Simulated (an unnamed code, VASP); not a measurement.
**HgS: VASP beside the unnamed code**

```xyz
10
Lattice="4.2366 0.0000 0.0000 0.0000 5.9915 0.0000 0.0000 0.0000 23.4732" Properties=species:S:1:pos:R:3 pbc="T T T"
Hg    2.1183    2.9957    7.5000
Hg    0.0000    0.0000    9.6183
Hg    2.1183    2.9957   11.7366
Hg    0.0000    0.0000   13.8549
Hg    2.1183    2.9957   15.9732
S     0.0000    1.4979    7.5000
S     2.1183    4.4936    9.6183
S     0.0000    1.4979   11.7366
S     2.1183    4.4936   13.8549
S     0.0000    1.4979   15.9732
```

Alike in both runs: task single point; functional PBE; k mesh 8 × 6 × 1; occupations gaussian, width 0.1 eV; no spin polarisation.

```csv
,VASP,unnamed code
version,VASP 6.6.1,unnamed code
potentials or method,"VASP PAW PBE potentials, release 64 (Hg, S)","scalar-relativistic, plane waves, PAW"
plane-wave cutoff (eV),520,420
valence electrons in the cell,90,130
```

```csv
,VASP,unnamed code,unnamed code less VASP
gap on the k mesh at the Fermi level (eV),0.25,0.25,+0.001
least direct gap on the mesh (eV),0.25,0.25,+0.001
rms of the force components (eV/Å),0.409,0.410,+0.0010
```

The functional is the same, so the differences come from potentials, cutoffs and numerics. VASP's potentials hold 90 valence electrons a cell and the unnamed code's 130, so a difference there can come from the potentials and not from the codes. The unnamed code's warnings: xc potential rough in thin density.

Neither program's run includes spin-orbit coupling.

How long it took:

- unnamed code: 35 s of wall time on 4 threads of an Arm Neoverse V1, started by `dft run input.yaml --threads 4 --pin off --max-ram 10240MiB --backend cpu --events-out ev --progress --plain --runs-dir out`.

Each run was timed once on a shared host, so it is rough. A time includes anything else that the run computed. The unnamed code was a development build.
